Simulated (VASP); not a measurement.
# VO2 (P4_2/mnm) in VASP: further runs

Runs on VO2. Level: PBE. Tasks: single point.

All numbers are computed with VASP 6.6.1; they aren't measurements. Logs are shortened: lines on timing, memory, paths and dates and some standing lists are left out, and cuts for length are marked.

## (1) The cell of the first run

Symmetry: P4_2/mnm, No. 136, tetragonal system. The conventional cell has a = 4.584 Å, b = 4.584 Å, c = 2.838 Å, α = 90.00°, β = 90.00°, γ = 90.00°. V (site symmetry mmm) has 6 O at 1.92 to 1.94 Å within 2.5 Å. O (site symmetry m2m) has 3 V at 1.92 to 1.94 Å and 1 O at 2.59 Å within 2.6 Å.

## (2) Single point, PBE, collinear spin, ferromagnetic start

INCAR reads:

```
SYSTEM = VO2
  ALGO = Normal
  EDIFF = 1E-6
  ENCUT = 600
  GGA = PE
  GGA_COMPAT = .FALSE.
  ISIF = 2
  ISMEAR = 0
  ISPIN = 2
  LASPH = .TRUE.
  LCHARG = .TRUE.
  LELF = .TRUE.
  LMAXMIX = 4
  LORBIT = 11
  LREAL = .FALSE.
  LVHAR = .TRUE.
  LWAVE = .FALSE.
  MAGMOM = 0.91 0.91 0 0 0 0
  NBANDS = 38
  NELM = 200
  PREC = Accurate
  SIGMA = 0.1
```

KPOINTS reads:

```
k-points
0
G
  8 8 12
  0 0 0
```

POSCAR reads:

```
VO2
1.0
    4.5835460074      0.0000000000      0.0000000000
    0.0000000000      4.5835460074      0.0000000000
    0.0000000000      0.0000000000      2.8383680532
V O
2 4
Direct
    0.0000000000      0.0000000000      0.0000000000
    0.5000000000      0.5000000000      0.5000000000
    0.2999928517      0.2999928517      0.0000000000
    0.2000071483      0.7999928517      0.5000000000
    0.7000071483      0.7000071483      0.0000000000
    0.7999928517      0.2000071483      0.5000000000
```

Potentials or basis: VASP PAW PBE potentials, release 64 (V_sv, O).

Started as:

```bash
$ cat potpaw_PBE.64/V_sv/POTCAR potpaw_PBE.64/O/POTCAR > POTCAR
$ mpirun -np 1 vasp_std > vasp.out
```

OUTCAR:

```text
SYSTEM = VO2
   EDIFF = 1E-6
   ENCUT = 600
   GGA = PE
   ISIF = 2
   ISMEAR = 0
   ISPIN = 2
   LASPH = .TRUE.
   LORBIT = 11
   LREAL = .FALSE.
   NELM = 200
   PREC = Accurate

 ion  position               nearest neighbor table
   1  0.000  0.000  0.000-   4 1.92   6 1.92   4 1.92   6 1.92   5 1.94   3 1.94
   2  0.500  0.500  0.500-   3 1.92   5 1.92   3 1.92   5 1.92   4 1.94   6 1.94
   3  0.300  0.300  0.000-   2 1.92   2 1.92   1 1.94
   4  0.200  0.800  0.500-   1 1.92   1 1.92   2 1.94
   5  0.700  0.700  0.000-   2 1.92   2 1.92   1 1.94
   6  0.800  0.200  0.500-   1 1.92   1 1.92   2 1.94

  LATTYP: Found a simple tetragonal cell.
 ALAT       =     4.5835460074
 C/A-ratio  =     0.6192515682

  Lattice vectors:

 A1 = (   4.5835460074,   0.0000000000,   0.0000000000)
 A2 = (   0.0000000000,   4.5835460074,   0.0000000000)
 A3 = (   0.0000000000,   0.0000000000,   2.8383680532)

Analysis of symmetry for initial positions (statically):
=====================================================================
 Subroutine PRICEL returns:
 Original cell was already a primitive cell.

 Routine SETGRP: Setting up the symmetry group for a
 simple tetragonal supercell.

 Subroutine GETGRP returns: Found 16 space group operations
 (whereof  8 operations were pure point group operations)
 out of a pool of 16 trial point group operations.

The static configuration has the point symmetry D_2h.
 The point group associated with its full space group is D_4h.

Analysis of symmetry for dynamics (positions and initial velocities):
=====================================================================
 Subroutine PRICEL returns:
 Original cell was already a primitive cell.

 Routine SETGRP: Setting up the symmetry group for a
 simple tetragonal supercell.

 Subroutine GETGRP returns: Found 16 space group operations
 (whereof  8 operations were pure point group operations)
 out of a pool of 16 trial point group operations.

The dynamic configuration has the point symmetry D_2h.
 The point group associated with its full space group is D_4h.

Analysis of structural, dynamic, and magnetic symmetry:
=====================================================================
 Subroutine PRICEL returns:
 Original cell was already a primitive cell.

 Routine SETGRP: Setting up the symmetry group for a
 simple tetragonal supercell.

 Subroutine GETGRP returns: Found 16 space group operations
 (whereof  8 operations were pure point group operations)
 out of a pool of 16 trial point group operations.

[... 145 lines left out ...]
 NGX is ok and might be reduce to    40

 number of electron      50.0000000 magnetization       1.9987768

 Free energy of the ion-electron system (eV)
  ---------------------------------------------------
  ext. energy  EPLUGINS =         0.00000000
  ---------------------------------------------------
  free energy    TOTEN  =       -51.97406446 eV

  energy without entropy =      -51.95844806  energy(sigma->0) =      -51.96625626

 E-fermi :   6.1793     XC(G=0): -11.7142

 val. band max:        6.1737503280   @ k =   0.1250   0.1250   0.0000
 cond. band min:       6.1804700873   @ k =   0.0000   0.0000   0.4167
 fundamental gap:      0.0067197593
 Fermi energy:         6.1792662730

 spin component 1

 k-point     1 :       0.0000    0.0000    0.0000
  band No.  band energies     occupation
      1     -59.9106      1.00000
      2     -59.9019      1.00000
      3     -33.7372      1.00000
      4     -33.7372      1.00000
      5     -33.6603      1.00000
      6     -33.6554      1.00000
[... 949 lines left out ...]
     36      15.6137      0.00000
     37      18.5056      0.00000

 [... further k-points ...]

 spin component 2

 k-point     1 :       0.0000    0.0000    0.0000
  band No.  band energies     occupation
      1     -58.8072      1.00000
      2     -58.7980      1.00000
      3     -32.6458      1.00000
      4     -32.6458      1.00000
      5     -32.5956      1.00000
      6     -32.5763      1.00000
[... 949 lines left out ...]
     36      15.7346      0.00000
     37      18.7815      0.00000

 [... further k-points ...]

 [bands above 37 left out]

------------------------ aborting loop because EDIFF is reached ----------------------------------------

  FORCE on cell =-STRESS in cart. coord.  units (eV):
  Direction    XX          YY          ZZ          XY          YZ          ZX
  --------------------------------------------------------------------------------------
  -------------------------------------------------------------------------------------
  Total        0.1598229      0.1598229      0.2965648     -0.0000000      0.0000000      0.0000000
  in kB        4.2941545      4.2941545      7.9681636     -0.0000000      0.0000000      0.0000000
  external PRESSURE =       5.5188242 kB  Pullay stress =       0.0000000 kB

 VOLUME and BASIS-vectors are now :
 -----------------------------------------------------------------------------
  energy-cutoff  :      600.00
  volume of cell :       59.63
      direct lattice vectors                 reciprocal lattice vectors
     4.583546007  0.000000000  0.000000000     0.218171695  0.000000000  0.000000000
     0.000000000  4.583546007  0.000000000     0.000000000  0.218171695  0.000000000
     0.000000000  0.000000000  2.838368053     0.000000000  0.000000000  0.352315127

 POSITION                                       TOTAL-FORCE (eV/Angst)
 -----------------------------------------------------------------------------------
      0.00000      0.00000      0.00000         0.000000     -0.000000      0.000000
      2.29177      2.29177      1.41918         0.000000     -0.000000      0.000000
      1.37503      1.37503      0.00000        -0.021100     -0.021100      0.000000
      0.91674      3.66680      1.41918         0.021100     -0.021100      0.000000
      3.20851      3.20851      0.00000         0.021100      0.021100      0.000000
      3.66680      0.91674      1.41918        -0.021100      0.021100      0.000000
 -----------------------------------------------------------------------------------
    total drift:                               -0.000000     -0.000000     -0.000000

  FREE ENERGIE OF THE ION-ELECTRON SYSTEM (eV)
  ---------------------------------------------------
  free  energy   TOTEN  =       -51.9740644634 eV

  energy  without entropy=      -51.9584480636  energy(sigma->0) =      -51.96625626

 total charge

# of ion       s       p       d       tot
------------------------------------------
    1        2.281   6.333   2.902  11.516
    2        2.281   6.333   2.902  11.516
    3        1.569   3.475   0.000   5.044
    4        1.569   3.475   0.000   5.044
    5        1.569   3.475   0.000   5.044
    6        1.569   3.475   0.000   5.044
--------------------------------------------------
tot         10.837  26.567   5.805  43.209

 magnetization (x)

# of ion       s       p       d       tot
------------------------------------------
    1        0.013   0.012   1.024   1.049
    2        0.013   0.012   1.024   1.049
    3       -0.002  -0.051   0.000  -0.053
    4       -0.002  -0.051   0.000  -0.053
    5       -0.002  -0.051   0.000  -0.053
    6       -0.002  -0.051   0.000  -0.053
--------------------------------------------------
tot          0.018  -0.181   2.048   1.885
```

stdout:

```text
POSCAR found type information on POSCAR V O
 POSCAR found :  2 types and       6 ions
 scaLAPACK will be used
 LDA part: xc-table for (Slater+PW92), standard interpolation
 POSCAR, INCAR and KPOINTS ok, starting setup
 FFT: planning ... GRIDC
 FFT: planning ... GRID_SOFT
 FFT: planning ... GRID
 WAVECAR not read
 entering main loop
```

Wall time 7.2 min (1 thread of Intel Xeon Platinum 8259CL at 2.50GHz (Skylake/Cascade Lake), shared host); peak memory 0.49 GiB.

What came out:

| Item | Value |
| --- | --- |
| Free energy | -51.9741 eV |
| Pressure | 0.6 GPa |
| Largest force | 0.030 eV/Å |
| Band gap on the k mesh | zero (filled and empty bands overlap) |
| Net moment | 2.00 μB per cell |
| Site moments | V +1.05; O -0.05 μB |
| Valence electrons inside the program's atomic spheres | V 11.52; O 5.04 |

Forces on the atoms (eV/Å):
```
V    0.000  0.000  0.000
V    0.000  0.000  0.000
O   -0.021 -0.021  0.000
O    0.021 -0.021  0.000
O    0.021  0.021  0.000
O   -0.021  0.021  0.000
```

Stress tensor (GPa, compression positive):
```
0.43 0.00 0.00
0.00 0.43 0.00
0.00 0.00 0.80
```

Caveat: semilocal functionals often make such compounds metallic where correlation or magnetic order opens a gap, which also shifts bond lengths.

## (3) Single point, PBE, collinear spin, ferromagnetic start (9.64 Å³/atom)

This run uses another cell than the first one, of 9.64 Å³/atom.

INCAR reads:

```
SYSTEM = VO2
PREC = Accurate ; ENCUT = 600
EDIFF = 1E-6 ; ISMEAR = 0
SIGMA = 0.1 ; LREAL = .FALSE.
LASPH = .TRUE. ; NELM = 200
ALGO = Normal ; ISIF = 2
LWAVE = .FALSE. ; LCHARG = .TRUE.
ISPIN = 2 ; MAGMOM = 0.92 0.92 0 0 0 0
LORBIT = 11 ; LMAXMIX = 4
GGA = PE ; LELF = .TRUE.
LVHAR = .TRUE. ; NBANDS = 38
GGA_COMPAT = .FALSE.
```

KPOINTS reads:

```
Automatic mesh
0
G
  8 8 12
  0 0 0
```

POSCAR reads:

```
VO2
1.0
    4.5336862791      0.0000000000      0.0000000000
    0.0000000000      4.5336862791      0.0000000000
    0.0000000000      0.0000000000      2.8141076374
V O
2 4
Direct
    0.0000000000      0.0000000000      0.0000000000
    0.5000000000      0.5000000000      0.5000000000
    0.2987226751      0.2987226751      0.0000000000
    0.2012773249      0.7987226751      0.5000000000
    0.7012773249      0.7012773249      0.0000000000
    0.7987226751      0.2012773249      0.5000000000
```

Potentials or basis: VASP PAW PBE potentials, release 64 (V_sv, O).

Started as:

```bash
$ cat potpaw_PBE.64/V_sv/POTCAR potpaw_PBE.64/O/POTCAR > POTCAR
$ mpirun -np 1 vasp_std > vasp.out
```

Run time: 3.1 min. Hardware: 1 thread of Intel Xeon 6975P-C (Granite Rapids), shared host; peak memory 0.47 GiB.

It converged, with:

```
Free energy                                           : -51.9212 eV
Pressure                                              : 8.1 GPa
Largest force                                         : 0.029 eV/Å
Band gap on the k mesh                                : zero (filled and empty bands overlap)
Net moment                                            : 2.00 μB per cell
Site moments                                          : V +1.04; O -0.05 μB
Valence electrons inside the program's atomic spheres : V 11.59; O 5.06
```

Forces on the atoms (eV/Å):
```
V    0.000  0.000  0.000
V    0.000  0.000  0.000
O   -0.020 -0.020  0.000
O    0.020 -0.020  0.000
O    0.020  0.020  0.000
O   -0.020  0.020  0.000
```

Stress tensor (GPa, compression positive):
```
7.98 0.00 0.00
0.00 7.98 0.00
0.00 0.00 8.33
```

Levels at points of the mesh, in eV from the Fermi level:
Spin up:
```
           k point  band 23  band 24  band 25  band 26  band 27  band 28  band 29  band 30
(0.00, 0.00, 0.00)    -2.00    -1.53    -1.07    -0.85    -0.34    -0.34    -0.28     1.93
(0.50, 0.00, 0.00)    -2.26    -2.26    -0.35    -0.35     0.33     0.33     1.01     1.01
(0.50, 0.50, 0.00)    -2.78    -2.78    -1.05    -1.05    -0.31    -0.31     1.43     1.43
(0.00, 0.00, 0.50)    -3.20    -3.20     0.44     0.44     0.61     0.61     1.05     1.05
(0.50, 0.00, 0.50)    -2.59    -2.59    -0.87    -0.87     0.59     0.59     1.35     1.35
(0.50, 0.50, 0.50)    -2.28    -2.28     0.11     0.11     0.43     0.43     0.60     0.60
```
Spin down:
| k point | band 20 | band 21 | band 22 | band 23 | band 24 | band 25 | band 26 | band 27 | band 28 | band 29 |
| --- | --- | --- | --- | --- | --- | --- | --- | --- | --- | --- |
| (0.00, 0.00, 0.00) | -3.54 | -2.18 | -2.07 | -2.07 | -1.54 | 0.14 | 0.17 | 0.76 | 0.92 | 0.92 |
| (0.50, 0.00, 0.00) | -4.95 | -3.18 | -3.18 | -2.32 | -2.32 | 0.76 | 0.76 | 1.51 | 1.51 | 1.97 |
| (0.50, 0.50, 0.00) | -3.98 | -2.90 | -2.90 | -2.83 | -2.83 | 0.08 | 0.08 | 0.94 | 0.94 | 2.29 |
| (0.00, 0.00, 0.50) | -4.82 | -4.06 | -4.06 | -3.16 | -3.16 | 1.40 | 1.40 | 1.80 | 1.80 | 1.97 |
| (0.50, 0.00, 0.50) | -4.16 | -3.71 | -3.71 | -2.69 | -2.69 | 0.28 | 0.28 | 1.78 | 1.78 | 2.23 |
| (0.50, 0.50, 0.50) | -4.78 | -2.99 | -2.99 | -2.29 | -2.29 | 1.06 | 1.06 | 1.45 | 1.45 | 1.83 |

Caveat: the cell stands under pressure; semilocal functionals often make such compounds metallic where correlation or magnetic order opens a gap, which also shifts bond lengths. With open d or f shells a metallic result of PBE can be an artefact of self-interaction; +U or a hybrid may open a gap.
